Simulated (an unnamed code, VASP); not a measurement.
# Zn2Sb3 in VASP and in the unnamed code

```
CELL_PARAMETERS angstrom
3.55806 2.05425 5.83057
-3.55806 2.05425 5.83057
0.00000 -4.10849 5.83057
ATOMIC_POSITIONS crystal
Zn 0.87181 0.87181 0.87181
Zn 0.62819 0.62819 0.62819
Zn 0.12819 0.12819 0.12819
Zn 0.37181 0.37181 0.37181
Sb 0.02451 0.47549 0.75000
Sb 0.75000 0.02451 0.47549
Sb 0.47549 0.75000 0.02451
Sb 0.97549 0.52451 0.25000
Sb 0.25000 0.97549 0.52451
Sb 0.52451 0.25000 0.97549
```

Alike in both runs: functional PBE; k mesh 3 × 3 × 3; occupations gaussian, width 0.1 eV; no spin polarisation.

The unnamed code relaxed the structure, and its values are those at the end. VASP's run is a single point on that final structure, the one shown.

|  | VASP | unnamed code |
| --- | --- | --- |
| version | VASP 6.6.1 | unnamed code |
| potentials or method | VASP PAW PBE potentials, release 64 (Zn, Sb) | scalar-relativistic, plane waves, PAW |
| plane-wave cutoff (eV) | 520 | 420 |
| valence electrons in the cell | 78 | 138 |

|  | VASP | unnamed code | unnamed code less VASP |
| --- | --- | --- | --- |
| gap on the k mesh at the Fermi level (eV) | none | none | - |
| pressure (GPa) | -0.1 | -0.1 | 0.00 |
| rms of the force components (eV/Å) | 0.005 | 0.006 | +0.0010 |

A gap of «none» marks a metal or a gap that the smearing closes. VASP's potentials hold 78 valence electrons a cell and the unnamed code's 138, so a difference there can come from the potentials and not from the codes.

The k mesh is coarse, so the values compare programs but aren't converged. Spin-orbit coupling is off throughout.

How long it took:

|  | VASP | unnamed code |
| --- | --- | --- |
| wall time | not given | 53 s |
| run on | 1 core | 1 thread |
| processor | AMD EPYC 9R45 (Zen 5) | Arm Neoverse V2 |
| launch command | `mpirun -np 1 vasp_std > vasp.out` | `dft run input.yaml --threads 1 --pin off --max-ram 2560MiB --backend cpu --events-out ev --progress --plain --runs-dir out` |

Each run was timed once on a shared host, so it is rough. The unnamed code's time covers its whole relaxation, of 6 steps. The unnamed code was a development build. These times show the scale of the cost.
